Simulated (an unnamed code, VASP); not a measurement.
**CoO: VASP beside the unnamed code**

File INCAR:

```
SYSTEM = CoO
PREC = Accurate
ENCUT = 520
EDIFF = 1E-7
ISMEAR = 0
SIGMA = 0.15
LREAL = .False.
LASPH = .True.
NELM = 150
ALGO = Normal
ISIF = 2
LWAVE = .False.
LCHARG = .True.
ISPIN = 2
MAGMOM = 2.71 0.36
LORBIT = 11
LMAXMIX = 4
GGA = PS
LELF = .True.
LVHAR = .True.
NBANDS = 18
```

File KPOINTS:

```
Automatic mesh
0
Gamma
  22 22 22
  0 0 0
```

Contents of POSCAR:

```
CoO
1.0
   -1.5080001529      1.5080001529      2.1072499549
    1.5080001529     -1.5080001529      2.1072499549
    1.5080001529      1.5080001529     -2.1072499549
Co O
1 1
Direct
    0.0000000000      0.0000000000      0.0000000000
    0.5000000000      0.5000000000      0.0000000000
```

Input for the unnamed code:

```yaml
crystal:
  lattice:
    - [-1.5080001529, 1.5080001529, 2.1072499549]
    - [1.5080001529, -1.5080001529, 2.1072499549]
    - [1.5080001529, 1.5080001529, -2.1072499549]
  atoms:
    - { symbol: Co, position: [0.0, 0.0, 0.0], spin: 2.71 }
    - { symbol: O, position: [0.5, 0.5, 0.0], spin: 0.36 }
basis:
  ecutwfc: 420
kpoints:
  mp_grid: { grid: [22, 22, 22] }
hamiltonian:
  xc: pbesol
scf:
  occupations: { method: gaussian, width: 0.15 }
output:
  forces: true
  stress: true
  eigenvalues: true
  populations: true
magnetization:
  spin_polarized: true
```

Alike in both runs: task single point; functional PBEsol; k mesh 22 × 22 × 22; occupations gaussian, width 0.15 eV; collinear spin.

|  | VASP | unnamed code |
| --- | --- | --- |
| version | VASP 6.6.1 | unnamed code |
| potentials or method | VASP PAW PBE potentials, release 64 (Co, O) | scalar-relativistic, plane waves, PAW |
| plane-wave cutoff (eV) | 520 | 420 |
| valence electrons in the cell | 15 | 23 |

|  | VASP | unnamed code | unnamed code less VASP |
| --- | --- | --- | --- |
| gap on the k mesh at the Fermi level (eV) | none | none | - |
| pressure (GPa) | -9.7 | -9.2 | +0.56 |
| traceless stress, the component that is largest in VASP (GPa) | 0.16 | 0.22 | +0.058 |
| net moment per atom (μB) | 1.45 | 1.47 | +0.013 |
| size of the moment on the site where the two differ most (μB) | 2.54 | 2.47 | -0.068 |

VASP's potentials were made for PBE, not for PBEsol. Site moments also hang on the region over which each program counts them. A gap of «none» marks a metal or a gap that the smearing closes. The functional is the same, so the differences come from potentials, cutoffs and numerics. VASP's potentials hold 15 valence electrons a cell and the unnamed code's 23, so a difference there can come from the potentials and not from the codes.
